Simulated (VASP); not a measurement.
The system is MnO2.

```
Mn O
1.0
     4.39830    0.00000    0.00000
     0.00000    4.39830    0.00000
     0.00000    0.00000    2.87300
Mn O
2 4
Cartesian
  0.0000 0.0000 0.0000
  2.1991 2.1991 1.4365
  1.3421 1.3421 0.0000
  0.8570 3.5413 1.4365
  3.0562 3.0562 0.0000
  3.5413 0.8570 1.4365
```

Base run:

| Property | Result |
| --- | --- |
| Program | VASP 6.6.1 |
| Functional | PBE |
| Potentials or basis | VASP PAW PBE potentials, release 64 (Mn_sv, O_h) |
| Cutoff | 1340 eV |
| k mesh | 6 × 6 × 10 |
| Occupations | fermi-dirac, width 0.05 eV |
| Spin | no spin polarisation |

Its results: band gap on the k mesh zero (bands 27 and 28 overlap by 0.94 eV); pressure -7.0 GPa; largest force 0.259 eV/Å.

Question: The run is repeated on the same cell with these changes: functional from PBE to r2SCAN; potentials or basis from VASP PAW PBE potentials, release 64 (Mn_sv, O_h) to VASP PAW PBE potentials, release 64 (Mn_sv, O); cutoff from 1340 eV to 770 eV. What comes out?

Answer: Band gap on the k mesh zero (bands 27 and 28 overlap by 0.92 eV); pressure -14.1 GPa; largest force 0.286 eV/Å.

Caveats: the run has no spin polarisation; semilocal functionals often make such compounds metallic where correlation or magnetic order opens a gap, which also shifts bond lengths; the stress differs along the axes, from -11 to -5 GPa (at least some runs); the cell stands under tension (at least some runs); the PAW data sets were made with another functional, which shifts forces and pressure a little (at least some runs).

Wall time of the runs with 6 atoms in the input: PBE single point, 10 min on one MPI rank of Intel Xeon Platinum 8259CL (Skylake/Cascade Lake); r2SCAN single point, 12 min on one MPI rank of Intel Xeon Platinum 8375C (Ice Lake). Launch command: `mpirun -np 1 vasp_std > vasp.out`. The times give a sense of scale, and aren't a controlled comparison. The hosts were shared with other jobs.
